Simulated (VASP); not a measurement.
# MoS2 in VASP: electric field gradients with LDA

Aim: the electric field gradients of MoS2 with LDA.

All numbers are computed with VASP 6.6.1; they aren't measurements. Logs are shortened: lines on timing, memory, paths and dates and some standing lists are left out, and cuts for length are marked.

### Step 1. The cell of the first run

The cell holds a slab with vacuum, 3 atoms: a = 3.184 Å, b = 3.184 Å, c = 17.335 Å, α = 90.00°, β = 90.00°, γ = 120.00°.

### Step 2. Electric field gradients, LDA

INCAR

```
PREC = Accurate ; ENCUT = 400
EDIFF = 1E-8 ; ISMEAR = 1
SIGMA = 0.1 ; LREAL = F
LASPH = T ; NELM = 120
ALGO = Normal ; ISIF = 2
LWAVE = F ; LCHARG = F
LEFG = T ; NBANDS = 20
GGA_COMPAT = F
```

KPOINTS

```
regular mesh
0
Gamma
  8 8 2
```

POSCAR

```
MoS2
1.0
    3.1841260800      0.0000000000      0.0000000000
   -1.5920630400      2.7575340800      0.0000000000
    0.0000000000      0.0000000000     17.3345999500
Mo S
1 2
Direct
    0.0000000000      0.0000000000      0.0000000000
    0.3333333300      0.6666666700      0.0894929800
    0.3333333300      0.6666666700      0.9105070200
```

Potentials or basis: VASP PAW LDA potentials, release 64 (Mo_sv, S).

Started as:

```sh
cat potpaw_LDA.64/Mo_sv/POTCAR potpaw_LDA.64/S/POTCAR > POTCAR
mpirun -np 1 vasp_std > vasp.out
```

OUTCAR:

```text
PREC = Accurate
   ENCUT = 400
   EDIFF = 1E-8
   ISMEAR = 1
   LREAL = F
   LASPH = T
   NELM = 120
   ISIF = 2

 ion  position               nearest neighbor table
   1  0.000  0.000  0.000-   2 2.41   3 2.41   2 2.41   3 2.41   2 2.41   3 2.41
   2  0.333  0.667  0.089-   1 2.41   1 2.41   1 2.41
   3  0.333  0.667  0.911-   1 2.41   1 2.41   1 2.41

  LATTYP: Found a hexagonal cell.
 ALAT       =     3.1841260800
 C/A-ratio  =     5.4440683297

  Lattice vectors:

 A1 = (   3.1841260800,   0.0000000000,   0.0000000000)
 A2 = (  -1.5920630400,   2.7575340800,   0.0000000000)
 A3 = (   0.0000000000,   0.0000000000,  17.3345999500)

Analysis of symmetry for initial positions (statically):
=====================================================================
 Subroutine PRICEL returns:
 Original cell was already a primitive cell.

 Routine SETGRP: Setting up the symmetry group for a
 hexagonal supercell.

 Subroutine GETGRP returns: Found 12 space group operations
 (whereof 12 operations were pure point group operations)
 out of a pool of 24 trial point group operations.

The static configuration has the point symmetry D_3h.

Analysis of symmetry for dynamics (positions and initial velocities):
=====================================================================
 Subroutine PRICEL returns:
 Original cell was already a primitive cell.

 Routine SETGRP: Setting up the symmetry group for a
 hexagonal supercell.

 Subroutine GETGRP returns: Found 12 space group operations
 (whereof 12 operations were pure point group operations)
 out of a pool of 24 trial point group operations.

The dynamic configuration has the point symmetry D_3h.

 Subroutine INISYM returns: Found 12 space group operations
 (whereof 12 operations are pure point group operations),
 and found     1 'primitive' translations

----------------------------------------------------------------------------------------

                                     Primitive cell

  volume of cell :     152.2036

  direct lattice vectors                    reciprocal lattice vectors
     3.184126080  0.000000000  0.000000000     0.314057916  0.181321422  0.000000000
    -1.592063040  2.757534080  0.000000000     0.000000000  0.362642844  0.000000000
     0.000000000  0.000000000 17.334599950     0.000000000  0.000000000  0.057688092

  length of vectors
     3.184126080  3.184126085 17.334599950     0.362642844  0.362642844  0.057688092

  position of ions in fractional coordinates (direct lattice)
     0.000000000  0.000000000  0.000000000
     0.333333330  0.666666670  0.089492980
     0.333333330  0.666666670  0.910507020

  ion indices of the primitive-cell ions
   primitive index   ion index
                 1           1
                 2           2
                 3           3

----------------------------------------------------------------------------------------

 KPOINTS: regular mesh

Automatic generation of k-mesh.
 Grid dimensions read from file:
 generate k-points for:    8    8    2

 Generating k-lattice:

  Cartesian coordinates                     Fractional coordinates (reciprocal lattice)
     0.039257239  0.022665178  0.000000000     0.125000000 -0.000000000  0.000000000
     0.000000000  0.045330355  0.000000000     0.000000000  0.125000000  0.000000000
     0.000000000  0.000000000  0.028844046     0.000000000  0.000000000  0.500000000

  Length of vectors
     0.045330356  0.045330355  0.028844046

  Shift w.r.t. Gamma in fractional coordinates (k-lattice)
     0.000000000  0.000000000  0.000000000

 Subroutine IBZKPT returns following result:
 ===========================================

 Found     20 irreducible k-points:

 Following reciprocal coordinates:
            Coordinates               Weight
  0.000000  0.000000  0.000000      1.000000
  0.125000  0.000000  0.000000      6.000000
  0.250000  0.000000  0.000000      6.000000
  0.375000 -0.000000  0.000000      6.000000
  0.500000  0.000000  0.000000      3.000000
  0.125000  0.125000  0.000000      6.000000
[... 12 lines left out ...]
  0.250000  0.250000  0.500000      6.000000
  0.375000  0.250000  0.500000      6.000000
   k-points           NKPTS =     20   k-points in BZ     NKDIM =     20   number of bands    NBANDS=     20
   number of dos      NEDOS =    301   number of ions     NIONS =      3
   total plane-waves  NPLWV =  69120
   dimension x,y,z NGX =    24 NGY =   24 NGZ =  120
   dimension x,y,z NGXF=    48 NGYF=   48 NGZF=  240
   ions per type =               1   2
   NGX,Y,Z   is equivalent  to a cutoff of  12.53, 12.53, 11.51 a.u.
   NGXF,Y,Z  is equivalent  to a cutoff of  25.06, 25.06, 23.02 a.u.
 SYSTEM =  unknown system
   PREC   = accura    normal or accurate (medium, high low for compatibility)
   ISTART =      0    job   : 0-new  1-cont  2-samecut
   ICHARG =      2    charge: 1-file 2-atom 10-const
   ISPIN  =      1    spin polarized calculation?
   LNONCOLLINEAR =      F non collinear calculations
   LSORBIT =      F    spin-orbit coupling
   LASPH  =      T    aspherical Exc in radial PAW
   ENCUT  =  400.0 eV  29.40 Ry    5.42 a.u.   5.19  5.19 28.27*2*pi/ulx,y,z
   NELM   =    120;   NELMIN=  2; NELMDL= -5     # of ELM steps
   EDIFF  = 0.1E-07   stopping-criterion for ELM
   LREAL  =      F    real-space projection
   EDIFFG = 0.1E-06   stopping-criterion for IOM
   NSW    =      0    number of steps for IOM
   IBRION =     -1    ionic relax: 0-MD 1-quasi-New 2-CG
   NFREE  =      0    steps in history (QN), initial steepest desc. (CG)
   ISIF   =      2    stress and relaxation
   ISYM   =      2    0-nonsym 1-usesym 2-fastsym
   POTIM  = 0.5000    time-step for ionic-motion
   TEBEG  =    0.0;   TEEND  =   0.0 temperature during run
   PSTRESS=    0.0 pullay stress
   NELECT =      26.0000    total number of electrons
   NUPDOWN=      -1.0000    fix difference up-down
   EMIN   =  10.00;   EMAX   =-10.00  energy-range for DOS
   EFERMI =   0.00;   METHOD = LEGACY
   ISMEAR =     1;   SIGMA  =   0.10  broadening in eV -4-tet -1-fermi 0-gaus
   EFERMI_NEDOS =   21; number of points for ismear=-14 and -15
   IALGO  =     38    algorithm
   IMIX   =      4    mixing-type and parameters
     AMIX     =   0.40;   BMIX     =  1.00
     AMIX_MAG =   1.60;   BMIX_MAG =  1.00
  volume/ion in A,a.u.               =      50.73       342.37
  Fermi-wavevector in a.u.,A,eV,Ry     =   0.908359  1.716550 11.226391  0.825116
  Thomas-Fermi vector in A             =   2.032276
   LORBIT       =      0    0 simple, 1 ext, 2 COOP (PROOUT), +10 PAW based schemes
   GGA     = CA    functional components
   LHFCALC =     F    Hartree Fock is set to
   AEXX    =    0.0000 exact exchange contribution
   IVDW    =     0    specifies the selected vdW correction
   LEPSILON=     F    determine dielectric tensor
   LRPA    =     F    only Hartree local field effects (RPA)
 non-spin polarized calculation
 Methfessel and Paxton  Order N= 1 SIGMA  =   0.10
  energy-cutoff  :      400.00
  volume of cell :      152.20
 maximum number of plane-waves:      2786
 NGX is ok and might be reduce to    24

 number of electron      26.0000001 magnetization

 Free energy of the ion-electron system (eV)
  ---------------------------------------------------
  ext. energy  EPLUGINS =         0.00000000
  ---------------------------------------------------
  free energy    TOTEN  =       -24.32093777 eV

  energy without entropy =      -24.32119683  energy(sigma->0) =      -24.32102412

 E-fermi :  -1.5424     XC(G=0):  -4.4948

 val. band max:       -1.6145097219   @ k =   0.0000   0.0000   0.0000
 cond. band min:       0.1678139530   @ k =   0.3750   0.2500   0.0000
 fundamental gap:      1.7823236749
 Fermi energy:        -1.5423859945

 k-point     1 :       0.0000    0.0000    0.0000
  band No.  band energies     occupation
      1     -62.1402      2.00000
      2     -36.4873      2.00000
      3     -36.2693      2.00000
      4     -36.2693      2.00000
      5     -15.6725      2.00000
      6     -14.3161      2.00000
[... 12 lines left out ...]
     19       4.2573      0.00000
     20       4.5508      0.00000
[... 415 lines left out ...]
 k-point    20 :       0.3750    0.2500    0.5000
  band No.  band energies     occupation
      1     -62.0975      2.00000
      2     -36.5842      2.00000
      3     -36.4734      2.00000
      4     -36.4028      2.00000
      5     -13.5606      2.00000
      6     -13.4574      2.00000
[... 12 lines left out ...]
     19       6.5154      0.00000
     20       7.7006      0.00000

------------------------ aborting loop because EDIFF is reached ----------------------------------------

  FORCE on cell =-STRESS in cart. coord.  units (eV):
  Direction    XX          YY          ZZ          XY          YZ          ZX
  --------------------------------------------------------------------------------------
  -------------------------------------------------------------------------------------
  Total       -2.3108235     -2.3108235     -1.2640645      0.0000000      0.0000000      0.0000000
  in kB      -24.3249743    -24.3249744    -13.3062247      0.0000000      0.0000000      0.0000000
  external PRESSURE =     -20.6520578 kB  Pullay stress =       0.0000000 kB

 VOLUME and BASIS-vectors are now :
 -----------------------------------------------------------------------------
  energy-cutoff  :      400.00
  volume of cell :      152.20
      direct lattice vectors                 reciprocal lattice vectors
     3.184126080  0.000000000  0.000000000     0.314057916  0.181321422  0.000000000
    -1.592063040  2.757534080  0.000000000     0.000000000  0.362642844  0.000000000
     0.000000000  0.000000000 17.334599950     0.000000000  0.000000000  0.057688092

 POSITION                                       TOTAL-FORCE (eV/Angst)
 -----------------------------------------------------------------------------------
      0.00000      0.00000      0.00000        -0.000000     -0.000000      0.000000
     -0.00000      1.83836      1.55133         0.000000      0.000000     -0.376918
     -0.00000      1.83836     15.78327         0.000000      0.000000      0.376918
 -----------------------------------------------------------------------------------
    total drift:                                0.000016     -0.000009      0.000000

  FREE ENERGIE OF THE ION-ELECTRON SYSTEM (eV)
  ---------------------------------------------------
  free  energy   TOTEN  =       -24.3209377737 eV

  energy  without entropy=      -24.3211968255  energy(sigma->0) =      -24.32102412

 Electric field gradients (V/A^2)
---------------------------------------------------------------------
 ion       V_xx      V_yy      V_zz      V_xy      V_xz      V_yz
---------------------------------------------------------------------
   1      42.248    42.247   -84.494    -0.001     0.000     0.000
   2      30.041    30.041   -60.082     0.000    -0.000     0.000
   3      30.041    30.041   -60.082     0.000     0.000    -0.000
---------------------------------------------------------------------

 Electric field gradients after diagonalization (V/A^2)
 (convention: |V_zz| > |V_xx| > |V_yy|)
----------------------------------------------------------------------
 ion       V_xx      V_yy      V_zz     asymmetry (V_yy - V_xx)/ V_zz
----------------------------------------------------------------------
   1      42.248    42.246   -84.494       0.000
   2      30.042    30.040   -60.082       0.000
   3      30.042    30.040   -60.082       0.000
----------------------------------------------------------------------

           NMR quadrupolar parameters

 Cq : quadrupolar parameter    Cq=e*Q*V_zz/h
 eta: asymmetry parameters     (V_yy - V_xx)/ V_zz
 Q  : nuclear electric quadrupole moment in mb (millibarn)
----------------------------------------------------------------------
 ion       Cq(MHz)       eta       Q (mb)
----------------------------------------------------------------------
   1      -0.204       0.000       1.000
   2      -0.145       0.000       1.000
   3      -0.145       0.000       1.000
----------------------------------------------------------------------
```

It took 2.1 min on 1 thread of Intel Xeon (Emerald Rapids), shared host; peak memory 0.21 GiB.

Results:

| Property | Result |
| --- | --- |
| Free energy | -24.3209 eV |
| Largest force | 0.377 eV/Å |
| Band gap on the k mesh | 1.78 eV (least direct gap 1.98 eV) |
| Largest electric field gradient by atom | Mo -84.5; S -60.1 V/Å² |

Forces in eV/Å, atoms in the order of the input:
```
Mo   0.000  0.000  0.000
S    0.000  0.000 -0.377
S    0.000  0.000  0.377
```

Electric field gradients, principal values (V/Å²):
```
atom   least  middle  greatest (by size)
1 Mo  42.246  42.248             -84.494
 2 S  30.040  30.042             -60.082
 3 S  30.040  30.042             -60.082
```

Caveat: there is no dipole correction, which matters where the two faces differ; without QUAD_EFG the Cq values of the log hold for a quadrupole moment of 1 mb, not for the nuclei.
